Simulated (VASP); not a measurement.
Al30Si (a cell with a defect): single point with PBE

The system is Al30Si (a cell with a defect).

```xyz
31
Lattice="8.1000 0.0000 0.0000 0.0000 8.1000 0.0000 0.0000 0.0000 8.1000" Properties=species:S:1:pos:R:3 pbc="T T T"
Si    3.5703    0.0003   -0.4785
Al    6.0435    2.0132    0.0242
Al    6.0521    0.0003    2.0034
Al    0.0029    0.0003   -0.0176
Al    2.0037    2.0805    0.0011
Al    4.0573    4.0504    0.0086
Al    6.0435    6.0874    0.0242
Al    2.0826    0.0003    1.9691
Al    4.0729    2.0132    1.9948
Al    6.0799    4.0503    2.0312
Al    4.0310    0.0003    4.0543
Al    6.0682    2.0307    4.0548
Al    6.0177    0.0003    6.1340
Al   -0.0424    4.0503    0.0213
Al    2.0037    6.0201    0.0011
Al    0.0036    2.0307    2.0195
Al    2.0251    4.0503    2.0384
Al    4.0729    6.0875    1.9948
Al    0.0028    0.0003    4.0541
Al    2.0218    2.0246    4.0441
Al    4.0700    4.0503    4.0088
Al    6.0682    6.0700    4.0549
Al    4.0499    2.0806    6.0550
Al    6.0871    4.0503    6.0764
Al    0.0036    6.0699    2.0195
Al   -0.0038    4.0503    4.0475
Al    2.0218    6.0760    4.0441
Al   -0.0071    2.0246    6.0732
Al    2.0281    4.0503    6.0794
Al    4.0498    6.0200    6.0550
Al   -0.0072    6.0760    6.0731
```

- Program: VASP 6.6.1
- Task: single point
- Functional: PBE
- Potentials or basis: VASP PAW PBE potentials, release 64 (Si, Al)
- Cutoff: 520 eV
- k mesh: 2 × 2 × 2
- Occupations: fermi-dirac, width 0.15 eV
- Spin: no spin polarisation
- Dipole correction: no
- Further INCAR settings: LREAL = Auto; ALGO = Normal; EDIFF = 1e-07; NBANDS = 68

```yaml
Pressure: -1.1 GPa
Largest_force: 0.552 eV/Å
Band_gap_on_the_k_mesh: zero (bands 47 and 48 overlap by 0.88 eV)
```

Forces on the atoms (eV/Å):
```
Si   0.390  0.000  0.390
Al  -0.028 -0.010 -0.005
Al  -0.017  0.000 -0.017
Al  -0.052  0.000  0.019
Al  -0.006 -0.037 -0.029
Al  -0.002  0.000  0.000
Al  -0.028  0.009 -0.005
Al  -0.014  0.000 -0.011
Al  -0.004 -0.009 -0.029
Al  -0.014  0.000 -0.012
Al   0.019  0.000 -0.052
Al  -0.013 -0.001 -0.008
Al  -0.011  0.000 -0.015
Al  -0.009  0.000 -0.007
Al  -0.005  0.037 -0.029
Al  -0.008  0.000 -0.014
Al   0.001  0.000 -0.024
Al  -0.004  0.009 -0.029
Al  -0.019  0.000 -0.017
Al  -0.002 -0.003 -0.026
Al  -0.006  0.000 -0.010
Al  -0.014  0.001 -0.008
Al  -0.030 -0.036 -0.006
Al  -0.022 -0.001  0.001
Al  -0.008  0.001 -0.015
Al  -0.005  0.000 -0.004
Al  -0.002  0.004 -0.027
Al  -0.027 -0.004 -0.002
Al  -0.004  0.000 -0.003
Al  -0.030  0.038 -0.006
Al  -0.027  0.004 -0.002
```

Levels at points of the mesh, in eV from the Fermi level:
```
           k point  band 44  band 45  band 46  band 47  band 48  band 49  band 50  band 51
(0.00, 0.00, 0.00)    -0.19    -0.18     0.31     0.48     0.58     0.66     0.67     0.67
(0.50, 0.00, 0.00)    -0.30    -0.29    -0.04    -0.01     0.04     0.08     0.14     0.41
(0.00, 0.50, 0.00)    -0.48    -0.09    -0.06    -0.05    -0.04     0.00     0.08     0.51
(0.00, 0.00, 0.50)    -0.30    -0.29    -0.04    -0.01     0.04     0.08     0.14     0.41
(0.50, 0.50, 0.00)    -0.73    -0.25    -0.16    -0.12     0.35     0.90     0.98     1.09
(0.00, 0.50, 0.50)    -0.73    -0.25    -0.16    -0.12     0.35     0.90     0.98     1.09
(0.50, 0.00, 0.50)    -0.87    -0.29    -0.12    -0.09     0.37     1.01     1.04     1.18
(0.50, 0.50, 0.50)    -0.45    -0.45    -0.44    -0.41    -0.40    -0.35    -0.23    -0.20
```

Run time: 7.2 min on 1 thread of Intel Xeon 8481C (shared host), peak memory 0.56 GiB.

Caveat: the k points lie up to 0.39 Å⁻¹ apart, too coarse for converged energies and pressures of a metal.
